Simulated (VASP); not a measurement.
# Tl (P6_3/mmc) in VASP: relaxation of cell and atoms with LDA

Aim: the relaxation of cell and atoms of Tl with LDA.

Everything below comes from runs of VASP 6.6.1. Logs are shortened: lines on timing, memory, paths and dates and some standing lists are left out, and cuts for length are marked.

### Step 1. The cell of the first run

It takes space group P6_3/mmc (No. 194, hexagonal). Conventional cell: a = 3.456 Å, b = 3.456 Å, c = 5.525 Å, α = 90.00°, β = 90.00°, γ = 120.00°. Tl (site symmetry -6m2) has 12 Tl at 3.41 to 3.46 Å within 4.5 Å.

### Step 2. Relaxation of cell and atoms, LDA

Input file INCAR:

```
PREC = Accurate
ENCUT = 600
EDIFF = 1E-6
ISMEAR = -1
SIGMA = 0.05
LREAL = F
LASPH = T
NELM = 100
ALGO = Normal
ISIF = 3
LWAVE = F
LCHARG = F
IBRION = 2
NSW = 50
EDIFFG = -0.03
```

Input file KPOINTS:

```
Automatic mesh
0
Gamma
  15 15 9
```

Input file POSCAR:

```
Tl
1.0
    3.4560000000      0.0000000000      0.0000000000
   -1.7280000000      2.9929840000      0.0000000000
    0.0000000000      0.0000000000      5.5250000000
Tl
2
Direct
    0.3333333333      0.6666666667      0.2500000000
    0.6666666667      0.3333333333      0.7500000000
```

Potentials or basis: VASP PAW LDA potentials, release 64 (Tl_d).

On the command line:

```sh
$ cat potpaw_LDA.64/Tl_d/POTCAR > POTCAR
$ mpirun -np 1 vasp_std > vasp.out
```

OUTCAR:

```text
PREC = Accurate
   ENCUT = 600
   EDIFF = 1E-6
   ISMEAR = -1
   LREAL = F
   LASPH = T
   NELM = 100
   ISIF = 3
   IBRION = 2
   NSW = 50
   EDIFFG = -0.03

 ion  position               nearest neighbor table
   1  0.333  0.667  0.250-   2 3.41   2 3.41   2 3.41   2 3.41   2 3.41   2 3.41
   2  0.667  0.333  0.750-   1 3.41   1 3.41   1 3.41   1 3.41   1 3.41   1 3.41

  LATTYP: Found a hexagonal cell.
 ALAT       =     3.4560000000
 C/A-ratio  =     1.5986689815

  Lattice vectors:

 A1 = (   3.4560000000,   0.0000000000,   0.0000000000)
 A2 = (  -1.7280000000,   2.9929840000,   0.0000000000)
 A3 = (   0.0000000000,   0.0000000000,   5.5250000000)

Analysis of symmetry for initial positions (statically):
=====================================================================
 Subroutine PRICEL returns:
 Original cell was already a primitive cell.

 Routine SETGRP: Setting up the symmetry group for a
 hexagonal supercell.

 Subroutine GETGRP returns: Found 24 space group operations
 (whereof 12 operations were pure point group operations)
 out of a pool of 24 trial point group operations.

The static configuration has the point symmetry D_3d.
 The point group associated with its full space group is D_6h.

Analysis of symmetry for dynamics (positions and initial velocities):
=====================================================================
 Subroutine PRICEL returns:
 Original cell was already a primitive cell.

 Routine SETGRP: Setting up the symmetry group for a
 hexagonal supercell.

 Subroutine GETGRP returns: Found 24 space group operations
 (whereof 12 operations were pure point group operations)
 out of a pool of 24 trial point group operations.

The dynamic configuration has the point symmetry D_3d.
 The point group associated with its full space group is D_6h.

 Subroutine INISYM returns: Found 24 space group operations
 (whereof 12 operations are pure point group operations),
 and found     1 'primitive' translations

----------------------------------------------------------------------------------------

                                     Primitive cell

[... 146 lines left out ...]
  -------------------------------------------------------------------------------------
  Total       -0.6015384     -0.6015384     -0.6093058     -0.0000000     -0.0000000      0.0000000
  in kB      -16.8641128    -16.8641151    -17.0818725     -0.0000000     -0.0000000      0.0000000
  external PRESSURE =     -16.9367001 kB  Pullay stress =       0.0000000 kB

 VOLUME and BASIS-vectors are now :
 -----------------------------------------------------------------------------
  energy-cutoff  :      600.00
  volume of cell :       57.15
      direct lattice vectors                 reciprocal lattice vectors
     3.456000000  0.000000000  0.000000000     0.289351852  0.167057358  0.000000000
    -1.728000000  2.992984000  0.000000000     0.000000000  0.334114716  0.000000000
     0.000000000  0.000000000  5.525000000     0.000000000  0.000000000  0.180995475

 POSITION                                       TOTAL-FORCE (eV/Angst)
 -----------------------------------------------------------------------------------
     -0.00000      1.99532      1.38125        -0.000000     -0.000000      0.000000
      1.72800      0.99766      4.14375         0.000000      0.000000      0.000000
 -----------------------------------------------------------------------------------
    total drift:                               -0.000000      0.000000      0.000000

  FREE ENERGIE OF THE ION-ELECTRON SYSTEM (eV)
  ---------------------------------------------------
  free  energy   TOTEN  =        -5.8593930785 eV

  energy  without entropy=       -5.8525039092  energy(sigma->0) =       -5.85594849

--------------------------------------- Ionic step        2  -------------------------------------------

 number of electron      26.0000006 magnetization

 Free energy of the ion-electron system (eV)
  ---------------------------------------------------
  ext. energy  EPLUGINS =         0.00000000
  ---------------------------------------------------
  free energy    TOTEN  =        -5.87330303 eV

  energy without entropy =       -5.86708047  energy(sigma->0) =       -5.87019175

 E-fermi :   6.7821     XC(G=0): -10.7280

 val. band max:        6.7503749272   @ k =   0.4000   0.2000   0.2222
 cond. band min:       6.7926741021   @ k =   0.4000   0.0000   0.3333
 fundamental gap:      0.0422991748
 Fermi energy:         6.7821363680

 k-point     1 :       0.0000    0.0000    0.0000
  band No.  band energies     occupation
      1      -5.0968      2.00000
      2      -4.8164      2.00000
      3      -4.7954      2.00000
      4      -4.7954      2.00000
      5      -4.7339      2.00000
      6      -4.7339      2.00000
[... 457 lines left out ...]
      4      -4.8023      2.00000
      5      -4.6510      2.00000
      6      -4.5667      2.00000
[... 9 lines left out ...]
     16       8.8003      0.00000
     17      10.7294      0.00000

 [... further k-points ...]

------------------------ aborting loop because EDIFF is reached ----------------------------------------

  FORCE on cell =-STRESS in cart. coord.  units (eV):
  Direction    XX          YY          ZZ          XY          YZ          ZX
  --------------------------------------------------------------------------------------
  -------------------------------------------------------------------------------------
  Total       -0.0240823     -0.0240823      0.0260340      0.0000000      0.0000000      0.0000000
  in kB       -0.7055422     -0.7055423      0.7627226      0.0000000      0.0000000      0.0000000
  external PRESSURE =      -0.2161207 kB  Pullay stress =       0.0000000 kB

 VOLUME and BASIS-vectors are now :
 -----------------------------------------------------------------------------
  energy-cutoff  :      600.00
  volume of cell :       54.69
      direct lattice vectors                 reciprocal lattice vectors
     3.405853773  0.000000000  0.000000000     0.293612136  0.169517034  0.000000000
    -1.702926887  2.949556085  0.000000000     0.000000000  0.339034069  0.000000000
     0.000000000 -0.000000000  5.443797615     0.000000000 -0.000000000  0.183695293

 POSITION                                       TOTAL-FORCE (eV/Angst)
 -----------------------------------------------------------------------------------
     -0.00000      1.96637      1.36095        -0.000000      0.000000      0.000000
      1.70293      0.98319      4.08285         0.000000     -0.000000     -0.000000
 -----------------------------------------------------------------------------------
    total drift:                               -0.000000      0.000000      0.000000

  FREE ENERGIE OF THE ION-ELECTRON SYSTEM (eV)
  ---------------------------------------------------
  free  energy   TOTEN  =        -5.8733030350 eV

  energy  without entropy=       -5.8670804722  energy(sigma->0) =       -5.87019175

 reached required accuracy - stopping structural energy minimisation
```

Run time: 96 s. Hardware: 1 thread of AMD EPYC 9R45 (Zen 5), shared host; peak memory 0.23 GiB.

Results:

```yaml
Free_energy: -5.8733 eV
Relaxed_volume: 27.34 Å³/atom
Relaxed_cell: a = 3.406 Å, b = 3.406 Å, c = 5.444 Å, α = 90.00°, β = 90.00°, γ = 120.00°
Space_group_after_relaxing_to_0.1_Å: P6_3/mmc (No. 194)
Energy_gained_by_relaxing: 7.0 meV/atom
Ionic_steps: 2
Pressure_after_relaxing: 0.0 GPa
Band_gap_on_the_k_mesh: zero (bands 13 and 14 overlap by 4.91 eV)
```

Stress tensor (GPa, compression positive):
```
-0.07  0.00  0.00
 0.00 -0.07  0.00
 0.00  0.00  0.08
```

The path:
```csv
step,energy change (eV),largest force (eV/Å),pressure (GPa),volume (Å³)
1,0.0000,0.0000,-1.69,57.15
2,-0.0139,0.0000,-0.02,54.69
```

Final structure:
```
CELL_PARAMETERS angstrom
3.40585 0.00000 0.00000
-1.70293 2.94956 0.00000
0.00000 0.00000 5.44380
ATOMIC_POSITIONS crystal
Tl 0.33333 0.66667 0.25000
Tl 0.66667 0.33333 0.75000
```

Levels at points of the mesh, in eV from the Fermi level:
```
           k point  band 10  band 11  band 12  band 13  band 14  band 15  band 16  band 17
(0.00, 0.00, 0.00)   -11.06   -10.39    -5.11    -3.05     8.20     8.20    10.40    10.40
```

Caveat: spin-orbit coupling is left out, which moves the levels of the heavy elements.

The gap in the log of VASP goes by the Fermi energy; the results here count the filled bands.